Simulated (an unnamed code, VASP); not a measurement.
## Mo6CO: VASP beside the unnamed code

INCAR

```
  PREC = Accurate
  ENCUT = 1000
  EDIFF = 1E-6
  ISMEAR = 0
  SIGMA = 0.1
  LREAL = F
  LASPH = T
  NELM = 120
  ALGO = Normal
  ISIF = 2
  LWAVE = F
  LCHARG = F
  LDIPOL = T
  IDIPOL = 3
  DIPOL = 0.5 0.5 0.340
  GGA = PE
  NBANDS = 57
  GGA_COMPAT = F
  NELMDL = -8
```

File KPOINTS:

```
regular mesh
0
Gamma
  6 6 1
```

Contents of POSCAR:

```
Mo6CO
1.0
    4.4695765303      0.0000000000      0.0000000000
   -2.2347882651      3.8707668194      0.0000000000
    0.0000000000      0.0000000000     22.2595667262
Mo C O
6 1 1
Direct
    0.6666666667      0.3333333333      0.1796980170
    0.3333333333      0.6666666667      0.2206848206
    0.0000000000      0.0000000000      0.2616716241
    0.6666666667      0.3333333333      0.2990464568
    0.3333333333      0.6666666667      0.3355219825
    0.0000000000      0.0000000000      0.3710569405
    0.1666666667      0.3333333333      0.5134676190
    0.2964328752      0.5928657504      0.5395238314
```

Input for the unnamed code:

```yaml
crystal:
  lattice:
    - [4.4695765303, 0.0, 0.0]
    - [-2.2347882651, 3.8707668194, 0.0]
    - [0.0, 0.0, 22.2595667262]
  atoms:
    - { symbol: Mo, position: [0.6666666667, 0.3333333333, 0.179698017] }
    - { symbol: Mo, position: [0.3333333333, 0.6666666667, 0.2206848206] }
    - { symbol: Mo, position: [0.0, 0.0, 0.2616716241] }
    - { symbol: Mo, position: [0.6666666667, 0.3333333333, 0.2990464568] }
    - { symbol: Mo, position: [0.3333333333, 0.6666666667, 0.3355219825] }
    - { symbol: Mo, position: [0.0, 0.0, 0.3710569405] }
    - { symbol: C, position: [0.1666666667, 0.3333333333, 0.513467619] }
    - { symbol: O, position: [0.2964328752, 0.5928657504, 0.5395238314] }
basis:
  ecutwfc: 420
kpoints:
  mp_grid: { grid: [6, 6, 1] }
hamiltonian:
  xc: pbe
  pseudopotentials: { kind: paw, paw: { folder: soft_1 } }
scf:
  occupations: { method: gaussian, width: 0.1 }
output:
  forces: true
  eigenvalues: true
efield:
  axis: 3
  dipole_correction: true
  ramp_width: 0.04
```

Alike in both runs: task single point; functional PBE; k mesh 6 × 6 × 1; occupations gaussian, width 0.1 eV; no spin polarisation.

```csv
,VASP,unnamed code
version,VASP 6.6.1,unnamed code
potentials or method,"VASP PAW PBE potentials, release 64 (Mo_sv, C_h, O_h)","scalar-relativistic, plane waves, PAW"
plane-wave cutoff (eV),1000,420
valence electrons in the cell,94,94
```

```tsv
	VASP	unnamed code	unnamed code less VASP
gap on the k mesh at the Fermi level (eV)	none	none	-
rms of the force components (eV/Å)	0.773	0.770	-0.0025
```

Atom by atom the forces differ by 0.018 eV/Å (rms over components). A gap of «none» marks a metal or a gap that the smearing closes. The functional is the same, so the differences come from potentials, cutoffs and numerics.

Cost of the runs:

- unnamed code: 29 s of wall time on 2 threads of an Arm Neoverse N1, started by `dft run input.yaml --threads 2 --pin off --max-ram 6144MiB --backend cpu --events-out ev --progress --plain --runs-dir out`.

Each time is that of a single run on a host shared with other jobs, which can slow it. A time includes anything else that the run computed. The unnamed code was a development build.
